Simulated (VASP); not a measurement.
# Be in VASP: a series of runs, part 2 of 2

VASP 6.6.1.

**3. Single point, PBE**

Contents of INCAR:

```
SYSTEM = Be
PREC     = Accurate       ! precision mode
ENCUT    = 520            ! plane-wave cutoff, eV
EDIFF    = 1E-6           ! SCF threshold, eV
ISMEAR   = -1             ! smearing method
SIGMA    = 0.15           ! smearing width, eV
LREAL    = .FALSE.        ! projectors in reciprocal space
LASPH    = .TRUE.         ! aspherical terms in the spheres
NELM     = 100            ! most SCF steps
ALGO     = Normal         ! electronic algorithm
ISIF     = 2              ! what is computed and relaxed
LWAVE    = .FALSE.        ! write WAVECAR
LCHARG   = .FALSE.        ! write CHGCAR
GGA      = PE             ! functional
NBANDS   = 18             ! bands
```

Contents of KPOINTS:

```
regular mesh
0
G
  10 10 10
  0 0 0
```

Contents of POSCAR:

```
Be
1.0
    3.0010443441      1.7326537599      2.1022845883
   -3.0010443441      1.7326537599      2.1022845883
    0.0000000000     -3.4653075198      2.1022845883
Be
8
Direct
    0.8060526134      0.1939473866      0.5000000000
    0.6939017932      0.3060982068      0.0000000000
    0.2499703456      0.2499703456      0.2499703456
    0.1939473866      0.5000000000      0.8060526134
    0.5000000000      0.8060526134      0.1939473866
    0.7500296544      0.7500296544      0.7500296544
    0.0000000000      0.6939017932      0.3060982068
    0.3060982068      0.0000000000      0.6939017932
```

Potentials or basis: VASP PAW PBE potentials, release 64 (Be).

Launch:

```
$ cat potpaw_PBE.64/Be/POTCAR > POTCAR
$ mpirun -np 1 vasp_std > vasp.out
```

OUTCAR:

```text
SYSTEM = Be
   PREC = Accurate
   ENCUT = 520
   EDIFF = 1E-6
   ISMEAR = -1
   LREAL = .FALSE.
   LASPH = .TRUE.
   NELM = 100
   ISIF = 2
   GGA = PE

 ion  position               nearest neighbor table
   1  0.806  0.194  0.500-   4 2.12   5 2.12   2 2.14   2 2.14   6 2.15   3 2.15   8 2.34   7 2.34
                             8 2.34   7 2.34
   2  0.694  0.306  0.000-   7 2.12   8 2.12   1 2.14   1 2.14   6 2.15   3 2.15   4 2.34   5 2.34
                             4 2.34   5 2.34
   3  0.250  0.250  0.250-   8 2.15   2 2.15   7 2.15   4 2.15   1 2.15   5 2.15
   4  0.194  0.500  0.806-   5 2.12   1 2.12   8 2.14   8 2.14   3 2.15   6 2.15   7 2.34   2 2.34
                             2 2.34   7 2.34
   5  0.500  0.806  0.194-   4 2.12   1 2.12   7 2.14   7 2.14   6 2.15   3 2.15   8 2.34   2 2.34
                             2 2.34   8 2.34
   6  0.750  0.750  0.750-   7 2.15   2 2.15   8 2.15   5 2.15   1 2.15   4 2.15
   7  0.000  0.694  0.306-   8 2.12   2 2.12   5 2.14   5 2.14   6 2.15   3 2.15   1 2.34   4 2.34
                             4 2.34   1 2.34
   8  0.306  0.000  0.694-   7 2.12   2 2.12   4 2.14   4 2.14   3 2.15   6 2.15   1 2.34   5 2.34
                             5 2.34   1 2.34

  LATTYP: Found a trigonal (rhomboedric) cell.
 ALAT       =     4.0531415837
 COS(alpha) =    -0.0964561596

  Lattice vectors:

 A1 = (   3.0010443441,   1.7326537599,   2.1022845883)
 A2 = (  -3.0010443441,   1.7326537599,   2.1022845883)
 A3 = (   0.0000000000,  -3.4653075198,   2.1022845883)

Analysis of symmetry for initial positions (statically):
=====================================================================
 Subroutine PRICEL returns:
 Original cell was already a primitive cell.

 Routine SETGRP: Setting up the symmetry group for a
 trigonal (rhombohedral) supercell.

 Subroutine GETGRP returns: Found  6 space group operations
 (whereof  6 operations were pure point group operations)
 out of a pool of 12 trial point group operations.

The static configuration has the point symmetry D_3 .

Analysis of symmetry for dynamics (positions and initial velocities):
=====================================================================
[... 151 lines left out ...]
   LEPSILON=     F    determine dielectric tensor
   LRPA    =     F    only Hartree local field effects (RPA)
 non-spin polarized calculation
  energy-cutoff  :      520.00
  volume of cell :       65.59
 maximum number of plane-waves:      1805
   NGX = 15   NGY = 15   NGZ = 15

 number of electron      16.0000000 magnetization

 Free energy of the ion-electron system (eV)
  ---------------------------------------------------
  ext. energy  EPLUGINS =         0.00000000
  ---------------------------------------------------
  free energy    TOTEN  =       -29.83689434 eV

  energy without entropy =      -29.78540846  energy(sigma->0) =      -29.81115140

 E-fermi :   6.5099     XC(G=0): -10.4553

 val. band max:        6.4286507362   @ k =   0.4000   0.2000   0.1000
 cond. band min:       6.5412456720   @ k =  -0.4000   0.3000   0.0000
 fundamental gap:      0.1125949357
 Fermi energy:         6.5098601983

 k-point     1 :       0.0000    0.0000    0.0000
  band No.  band energies     occupation
      1      -4.4298      2.00000
      2       1.4021      2.00000
      3       1.4021      2.00000
      4       2.7099      2.00000
      5       3.0517      2.00000
      6       3.0517      2.00000
[... 481 lines left out ...]
      5       2.6913      2.00000
      6       4.0627      2.00000
[... 10 lines left out ...]
     17      15.2513      0.00000
     18      16.2628      0.00000

 [... further k-points ...]

------------------------ aborting loop because EDIFF is reached ----------------------------------------

  FORCE on cell =-STRESS in cart. coord.  units (eV):
  Direction    XX          YY          ZZ          XY          YZ          ZX
  --------------------------------------------------------------------------------------
  -------------------------------------------------------------------------------------
  Total        0.0645996      0.0645996      0.0543604      0.0000000     -0.0000000      0.0000000
  in kB        1.5780227      1.5780227      1.3279033      0.0000000     -0.0000000      0.0000000
  external PRESSURE =       1.4946495 kB  Pullay stress =       0.0000000 kB

 VOLUME and BASIS-vectors are now :
 -----------------------------------------------------------------------------
  energy-cutoff  :      520.00
  volume of cell :       65.59
      direct lattice vectors                 reciprocal lattice vectors
     3.001044344  1.732653760  2.102284588     0.166608668  0.096191559  0.158557664
    -3.001044344  1.732653760  2.102284588    -0.166608668  0.096191559  0.158557664
     0.000000000 -3.465307520  2.102284588     0.000000000 -0.192383118  0.158557664

 POSITION                                       TOTAL-FORCE (eV/Angst)
 -----------------------------------------------------------------------------------
      1.83695     -0.00000      3.15343        -0.002251      0.000000      0.000000
      1.16382      1.73265      2.10228         0.003011      0.000000     -0.000000
      0.00000      0.00000      1.57653         0.000000      0.000000     -0.000377
     -0.91848     -1.59085      3.15343         0.001125      0.001949     -0.000000
     -0.91848      1.59085      3.15343         0.001125     -0.001949     -0.000000
      0.00000      0.00000      4.73033         0.000000      0.000000      0.000377
     -2.08243      0.14157      2.10228        -0.001506      0.002608     -0.000000
      0.91861     -1.87422      2.10228        -0.001506     -0.002608     -0.000000
 -----------------------------------------------------------------------------------
    total drift:                                0.000000     -0.000000     -0.000000

  FREE ENERGIE OF THE ION-ELECTRON SYSTEM (eV)
  ---------------------------------------------------
  free  energy   TOTEN  =       -29.8368943439 eV

  energy  without entropy=      -29.7854084608  energy(sigma->0) =      -29.81115140
```

stdout:

```text
POSCAR found type information on POSCAR Be
 POSCAR found :  1 types and       8 ions
 scaLAPACK will be used
 LDA part: xc-table for (Slater+PW92), standard interpolation
 POSCAR, INCAR and KPOINTS ok, starting setup
 FFT: planning ... GRIDC
 FFT: planning ... GRID_SOFT
 FFT: planning ... GRID
 WAVECAR not read
 entering main loop
```

Wall time 42 s (1 thread of Intel Xeon 6975P-C (Granite Rapids), shared host); peak memory 0.22 GiB.

What came out:

```yaml
Free_energy: -29.8369 eV
Pressure: 0.1 GPa
Largest_force: 0.003 eV/Å
Band_gap_on_the_k_mesh: zero (bands 8 and 9 overlap by 2.49 eV)
```

Forces in eV/Å, atoms in the order of the input:
```
Be  -0.002  0.000  0.000
Be   0.003  0.000  0.000
Be   0.000  0.000  0.000
Be   0.001  0.002  0.000
Be   0.001 -0.002  0.000
Be   0.000  0.000  0.000
Be  -0.002  0.003  0.000
Be  -0.002 -0.003  0.000
```

Levels at points of the mesh, in eV from the Fermi level:
```csv
k point,band 4,band 5,band 6,band 7,band 8,band 9,band 10,band 11,band 12,band 13
"(0.00, 0.00, 0.00)",-3.80,-3.46,-3.46,-3.21,0.28,0.28,0.69,0.69,4.49,5.95
"(0.50, 0.00, 0.00)",-3.78,-3.04,-3.03,-2.53,-2.53,0.76,0.76,4.15,4.15,4.96
"(0.50, 0.50, 0.00)",-7.11,-3.51,-2.10,-1.53,-1.16,0.64,1.53,1.97,3.88,6.35
"(0.50, 0.50, 0.50)",-6.27,-5.93,-5.93,-4.64,-4.64,7.09,7.09,7.09,7.09,7.54
```

**4. Relaxation of cell and atoms, PBE**

Contents of INCAR:

```
ALGO = Normal ; EDIFF = 1E-6
EDIFFG = -0.001 ; ENCUT = 600
GGA = PE ; IBRION = 2
ISIF = 3 ; ISMEAR = -1
LASPH = T ; LCHARG = F
LREAL = F ; LWAVE = F
NELM = 100 ; NSW = 80
PREC = Accurate ; SIGMA = 0.15
```

Contents of KPOINTS:

```
k-points
0
Gamma
  10 10 10
```

Contents of POSCAR:

```
Be
1.0
    2.9995168774      1.7317718766      2.1031720844
   -2.9995168774      1.7317718766      2.1031720844
    0.0000000000     -3.4635437532      2.1031720844
Be
8
Direct
    0.8074739732      0.1925260268      0.5000000000
    0.6956661456      0.3043338544      0.0000000000
    0.2540049110      0.2540049110      0.2540049110
    0.1925260268      0.5000000000      0.8074739732
    0.5000000000      0.8074739732      0.1925260268
    0.7459950890      0.7459950890      0.7459950890
    0.0000000000      0.6956661456      0.3043338544
    0.3043338544      0.0000000000      0.6956661456
```

Launch:

```
$ cat potpaw_PBE.64/Be/POTCAR > POTCAR
$ mpirun -np 1 vasp_std > vasp.out
```

It took 3.8 min on 1 thread of Intel Xeon 6975P-C (Granite Rapids), shared host; peak memory 0.23 GiB.

Results (log left out):

```
Free energy                           : -29.8370 eV
Relaxed volume                        : 8.21 Å³/atom
Relaxed cell                          : a = 4.055 Å, b = 4.055 Å, c = 4.055 Å, α = 95.54°, β = 95.54°, γ = 95.54°
Space group after relaxing (to 0.1 Å) : R-3c (No. 167)
Energy gained by relaxing             : 0.0 meV/atom
Ionic steps                           : 26
Pressure after relaxing               : 0.0 GPa
Band gap on the k mesh                : zero (bands 8 and 9 overlap by 2.48 eV)
```

The path:
```
step  energy change (eV)  largest force (eV/Å)  pressure (GPa)  volume (Å³)
   1              0.0000                0.0025            0.21        65.55
   2             -0.0001                0.0043            0.03        65.65
   3             -0.0001                0.0049           -0.01        65.67
   4             -0.0001                0.0048           -0.01        65.67
   5             -0.0001                0.0040            0.00        65.67
   6             -0.0001                0.0029            0.00        65.67
   7             -0.0001                0.0043            0.01        65.67
   8             -0.0001                0.0035            0.01        65.67
   9             -0.0001                0.0030            0.00        65.68
  10             -0.0001                0.0035           -0.01        65.68
  11             -0.0001                0.0037           -0.01        65.68
  12             -0.0001                0.0040           -0.01        65.68
  13             -0.0001                0.0046           -0.01        65.68
  14             -0.0002                0.0058           -0.02        65.69
  15             -0.0002                0.0080           -0.02        65.69
  16             -0.0002                0.0073           -0.01        65.68
  17             -0.0002                0.0042            0.02        65.67
  18             -0.0002                0.0022            0.08        65.63
  19             -0.0002                0.0007            0.05        65.64
  20             -0.0002                0.0021            0.01        65.67
  21             -0.0002                0.0022            0.00        65.67
  22             -0.0002                0.0024            0.00        65.67
  23             -0.0002                0.0024            0.00        65.67
  24             -0.0002                0.0017           -0.01        65.68
  25             -0.0002                0.0005           -0.02        65.68
  26             -0.0002                0.0009            0.01        65.67
```

Final structure:
```
Be
1.0
     3.00232    1.73339    2.10312
    -3.00232    1.73339    2.10312
     0.00000   -3.46678    2.10312
Be
8
Cartesian
  1.8389 0.0000 3.1547
  1.1662 1.7334 2.1031
  0.0000 0.0000 1.5807
  -0.9195 -1.5926 3.1547
  -0.9195 1.5926 3.1547
  0.0000 0.0000 4.7287
  -2.0842 0.1432 2.1031
  0.9181 -1.8766 2.1031
```

Levels at points of the mesh, in eV from the Fermi level:
```csv
k point,band 6,band 7,band 8,band 9,band 10,band 11
"(0.00, 0.00, 0.00)",-3.46,-3.21,0.28,0.28,0.69,0.69
"(0.50, 0.00, 0.00)",-3.03,-2.53,-2.53,0.75,0.76,4.14
"(0.50, 0.50, 0.00)",-2.10,-1.53,-1.16,0.64,1.53,1.96
"(0.50, 0.50, 0.50)",-5.93,-4.64,-4.63,7.08,7.08,7.09
```

**5. Overview**

```tsv
task	cell	k mesh	cutoff (eV)	smearing	gap on the mesh (eV)	pressure (GPa)
single point	a = 4.052 Å, angles 95.5°, 8 atoms, atomic positions A	9 × 9 × 9	520	gaussian 0.1 eV	none	0.2
single point	a = 4.053 Å, angles 95.5°, 8 atoms, atomic positions B	10 × 10 × 10	520	fermi-dirac 0.15 eV	none	0.1
relaxation of cell and atoms	relaxed from a = 4.052 Å, angles 95.5°, 8 atoms, atomic positions A	10 × 10 × 10	600	fermi-dirac 0.15 eV	none	0.0
```

Alike in all rows: level PBE; potentials or basis VASP PAW PBE potentials, release 64 (Be); no spin polarisation.

Absolute energies hang on the potentials; compare differences alone.

The gap in the log of VASP goes by the Fermi energy; the results here count the filled bands.